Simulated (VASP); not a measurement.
# CsCl (Fm-3m) in VASP: further runs, part 2 of 2

VASP 6.6.1. The steps go on from the part before.

## Step 3: Single point, PBE (Na replaced by Cs, lengths x 1.175, strained)

Contents of INCAR:

```
  ALGO = Normal
  EDIFF = 1E-6
  ENCUT = 500
  GGA = PE
  GGA_COMPAT = False
  ISIF = 2
  ISMEAR = 0
  LASPH = True
  LCHARG = True
  LELF = True
  LREAL = False
  LVHAR = True
  LWAVE = False
  NBANDS = 15
  NELM = 120
  PREC = Accurate
  SIGMA = 0.02
```

Contents of KPOINTS:

```
k-points
0
Gamma
  6 6 6
```

Contents of POSCAR:

```
CsCl
1.0
    0.0000000000      3.2305534251      3.2305534251
    3.2305534251      0.0000000000      3.2305534251
    3.2305534251      3.2305534251      0.0000000000
Cs Cl
1 1
Direct
    0.0000000000      0.0000000000      0.0000000000
    0.5000000000      0.5000000000      0.5000000000
```

Potentials or basis: VASP PAW PBE potentials, release 64 (Cs_sv, Cl).

Started as:

```bash
> cat potpaw_PBE.64/Cs_sv/POTCAR potpaw_PBE.64/Cl/POTCAR > POTCAR
> mpirun -np 1 vasp_std > vasp.out
```

OUTCAR:

```text
EDIFF = 1E-6
   ENCUT = 500
   GGA = PE
   ISIF = 2
   ISMEAR = 0
   LASPH = True
   LREAL = False
   NELM = 120
   PREC = Accurate

 ion  position               nearest neighbor table
   1  0.000  0.000  0.000-
   2  0.500  0.500  0.500-

  LATTYP: Found a face centered cubic cell.
 ALAT       =     6.4611068502

  Lattice vectors:

 A1 = (   0.0000000000,   3.2305534251,   3.2305534251)
 A2 = (   3.2305534251,   0.0000000000,   3.2305534251)
 A3 = (   3.2305534251,   3.2305534251,   0.0000000000)

Analysis of symmetry for initial positions (statically):
=====================================================================
 Subroutine PRICEL returns:
 Original cell was already a primitive cell.

 Routine SETGRP: Setting up the symmetry group for a
 face centered cubic supercell.

 Subroutine GETGRP returns: Found 48 space group operations
 (whereof 48 operations were pure point group operations)
 out of a pool of 48 trial point group operations.

The static configuration has the point symmetry O_h .

Analysis of symmetry for dynamics (positions and initial velocities):
=====================================================================
 Subroutine PRICEL returns:
 Original cell was already a primitive cell.

 Routine SETGRP: Setting up the symmetry group for a
 face centered cubic supercell.

 Subroutine GETGRP returns: Found 48 space group operations
 (whereof 48 operations were pure point group operations)
 out of a pool of 48 trial point group operations.

The dynamic configuration has the point symmetry O_h .

 Subroutine INISYM returns: Found 48 space group operations
 (whereof 48 operations are pure point group operations),
 and found     1 'primitive' translations

----------------------------------------------------------------------------------------

                                     Primitive cell

[... 108 lines left out ...]
   AEXX    =    0.0000 exact exchange contribution
   IVDW    =     0    specifies the selected vdW correction
   LEPSILON=     F    determine dielectric tensor
   LRPA    =     F    only Hartree local field effects (RPA)
 non-spin polarized calculation
 Gauss-broadening in eV      SIGMA  =   0.02
  energy-cutoff  :      500.00
  volume of cell :       67.43
 maximum number of plane-waves:      1735
 NGX is ok and might be reduce to    36
   NGX = 17   NGY = 17   NGZ = 17

 number of electron      16.0000000 magnetization

 Free energy of the ion-electron system (eV)
  ---------------------------------------------------
  ext. energy  EPLUGINS =         0.00000000
  ---------------------------------------------------
  free energy    TOTEN  =        -6.29073237 eV

  energy without entropy =       -6.29073237  energy(sigma->0) =       -6.29073237

 E-fermi :   0.0550     XC(G=0):  -8.2582

 val. band max:       -0.1096871183   @ k =   0.5000   0.5000   0.0000
 cond. band min:       4.7812612268   @ k =   0.5000   0.5000   0.0000
 fundamental gap:      4.8909483450
 Fermi energy:         0.0550114264

 k-point     1 :       0.0000    0.0000    0.0000
  band No.  band energies     occupation
      1     -18.9676      2.00000
      2     -12.5038      2.00000
      3      -5.6173      2.00000
      4      -5.6173      2.00000
      5      -5.6173      2.00000
      6      -0.4598      2.00000
      7      -0.4598      2.00000
      8      -0.4598      2.00000
      9       5.3169      0.00000
     10       6.6566      0.00000
     11       6.6566      0.00000
     12       6.6566      0.00000
     13       7.7727      0.00000
     14       7.7727      0.00000
[... 257 lines left out ...]
      2     -12.6262      2.00000
      3      -6.4201      2.00000
      4      -6.1458      2.00000
      5      -5.7106      2.00000
      6      -0.9197      2.00000
      7      -0.2685      2.00000
      8      -0.1772      2.00000
      9       5.6657      0.00000
     10       7.8872      0.00000
     11       8.4544      0.00000
     12       9.9200      0.00000
     13      10.5263      0.00000
     14      10.9977      0.00000
     15      12.3639      0.00000

------------------------ aborting loop because EDIFF is reached ----------------------------------------

  FORCE on cell =-STRESS in cart. coord.  units (eV):
  Direction    XX          YY          ZZ          XY          YZ          ZX
  --------------------------------------------------------------------------------------
  -------------------------------------------------------------------------------------
  Total        2.8677437      2.8677437      2.8677437     -0.0000000     -0.0000000      0.0000000
  in kB       68.1381192     68.1381192     68.1381192     -0.0000000     -0.0000000      0.0000000
  external PRESSURE =      68.1381192 kB  Pullay stress =       0.0000000 kB

 VOLUME and BASIS-vectors are now :
 -----------------------------------------------------------------------------
  energy-cutoff  :      500.00
  volume of cell :       67.43
      direct lattice vectors                 reciprocal lattice vectors
     0.000000000  3.230553425  3.230553425    -0.154772243  0.154772243  0.154772243
     3.230553425  0.000000000  3.230553425     0.154772243 -0.154772243  0.154772243
     3.230553425  3.230553425  0.000000000     0.154772243  0.154772243 -0.154772243

 POSITION                                       TOTAL-FORCE (eV/Angst)
 -----------------------------------------------------------------------------------
      0.00000      0.00000      0.00000        -0.000000     -0.000000     -0.000000
      3.23055      3.23055      3.23055         0.000000      0.000000      0.000000
 -----------------------------------------------------------------------------------
    total drift:                                0.000000      0.000000      0.000000

  FREE ENERGIE OF THE ION-ELECTRON SYSTEM (eV)
  ---------------------------------------------------
  free  energy   TOTEN  =        -6.2907323707 eV

  energy  without entropy=       -6.2907323707  energy(sigma->0) =       -6.29073237
```

Run time: 16 s. Hardware: 1 thread of Intel Xeon Platinum 8488C (Sapphire Rapids), shared host; peak memory 0.2 GiB.

Results:

| Item | Value |
| --- | --- |
| Free energy | -6.2907 eV |
| Pressure | 6.8 GPa |
| Band gap on the k mesh | 4.89 eV |

Caveat: the cell differs from its parent crystal (Na replaced by Cs, lengths x 1.175, strained); the cell stands under pressure; spin-orbit coupling is left out, which moves the levels of the heavy elements. A k mesh can miss the band edges.

## Step 4: Single point, PBE, non-collinear spin, zero start, spin-orbit coupling

Contents of INCAR:

```
SYSTEM = CsCl
  PREC = Accurate
  ENCUT = 500
  EDIFF = 1E-6
  ISMEAR = 0
  SIGMA = 0.02
  LREAL = .FALSE.
  LASPH = .TRUE.
  NELM = 200
  ALGO = Normal
  ISIF = 2
  LWAVE = .FALSE.
  LCHARG = .FALSE.
  MAGMOM = 0 0 0 0 0 0
  LORBIT = 11
  LSORBIT = .TRUE.
  GGA_COMPAT = .FALSE.
  LORBMOM = .TRUE.
  GGA = PE
  NBANDS = 28
```

Contents of KPOINTS:

```
Automatic mesh
0
G
  6 6 6
  0 0 0
```

POSCAR is that of step 3.

Started as:

```bash
> cat potpaw_PBE.64/Cs_sv/POTCAR potpaw_PBE.64/Cl/POTCAR > POTCAR
> mpirun -np 1 vasp_ncl > vasp.out
```

Wall time 90 s (1 thread of Intel Xeon Platinum 8488C (Sapphire Rapids), shared host); peak memory 0.39 GiB.

The run converged. Its results:

```yaml
Free_energy: -6.4543 eV
Pressure: 6.8 GPa
Net_moment: 0.00 μB per cell
Valence_electrons_inside_the_program's_atomic_spheres: Cs 6.62; Cl 5.19
```

Moments on the atoms (μB; x, y, z):
```
Cs  0.00 0.00 0.00
Cl  0.00 0.00 0.00
```

Caveat: the cell stands under pressure.

## Step 5: The runs side by side

```tsv
spin	smearing	gap on the mesh (eV)	pressure (GPa)
off	gaussian 0.1 eV	4.89	6.8
off	gaussian 0.02 eV	4.89	6.8
non-collinear, zero start, SOC	gaussian 0.02 eV	-	6.8
```

Alike in all rows: task single point; level PBE; potentials or basis VASP PAW PBE potentials, release 64 (Cs_sv, Cl); cell as given; k mesh 6 × 6 × 6; cutoff (eV) 500.

Caveats: the cell stands under pressure; spin-orbit coupling is left out, which moves the levels of the heavy elements (at least some runs).

Total energies depend on the potentials used, so only differences within one code and one set of settings carry meaning.
